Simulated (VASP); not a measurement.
Set up this calculation in VASP 6.6.1, as the native input.

- Task: single point
- Functional: LDA
- Potentials or basis: VASP PAW PBE potentials, release 64 (Lu, S, Rb_sv)
- Cutoff: 520 eV
- k mesh: 2 × 4 × 2, shifted
- Occupations: fermi-dirac, width 0.1 eV
- Spin: non-collinear spin, zero start, spin-orbit coupling
- Starting moments: [[0, 0, 0], [0, 0, 0], [0, 0, 0], [0, 0, 0], [0, 0, 0], [0, 0, 0], [0, 0, 0]] μB
- Dipole correction: no
- Further INCAR settings: ALGO = Normal; EDIFF = 1e-07; NBANDS = 103

The structure of Rb2Lu2S3 (a cell with a defect) lies in POSCAR:

```
Rb2Lu2S3
1.0
    5.8745930000      3.3921250000     -0.0449970000
   -2.0190240000      3.4974790000     -0.0454030000
    0.0308000000     -2.4138720000      7.5086230000
Lu S Rb
2 3 2
Direct
    0.2381624752      0.7466622598      0.4843315883
    0.7641996039      0.2886691750      0.5190697597
    0.6239264341      0.8298237419      0.6964671558
    0.3771837642      0.1643049708      0.3404408607
    0.9024383029      0.6733847174      0.3113041769
   -0.0251176566      0.0170771612      0.9636106561
    0.5184667661      0.4527639844      0.9882829771
```

One way to write it, as run:

INCAR

```
  ALGO = Normal
  EDIFF = 1E-7
  ENCUT = 520
  GGA = CA
  GGA_COMPAT = False
  ISIF = 2
  ISMEAR = -1
  LASPH = True
  LCHARG = True
  LORBIT = 11
  LORBMOM = True
  LREAL = False
  LSORBIT = True
  LVHAR = True
  LWAVE = False
  MAGMOM = 0 0 0 0 0 0 0 0 0 0 0 0 0 0 0 0 0 0 0 0 0
  NBANDS = 103
  NELM = 150
  PREC = Accurate
  SIGMA = 0.1
```

KPOINTS

```
Automatic mesh
0
Gamma
  2 4 2
  0.5 0.5 0.5
```

Potentials or basis: VASP PAW PBE potentials, release 64 (Lu, S, Rb_sv).

Command:

```sh
$ cat potpaw_PBE.64/Lu/POTCAR potpaw_PBE.64/S/POTCAR potpaw_PBE.64/Rb_sv/POTCAR > POTCAR
$ mpirun -np 1 vasp_ncl > vasp.out
```

Results of the run:

```json
{"Pressure": "-0.8 GPa", "Largest force": "1.421 eV/Å", "Net moment": "0.00 μB per cell", "Valence electrons inside the program's atomic spheres": "Lu 23.28, 23.11; S 3.76, 3.74; Rb 7.34, 7.33"}
```

Caveat: the k points lie up to 0.47 Å⁻¹ apart; the PAW data sets were made with another functional, which shifts forces and pressure a little.

Wall time 9.1 min on 1 thread of AMD EPYC 9R45 96-Core Processor (Zen 5), with other jobs on the host, peak memory 0.75 GiB.
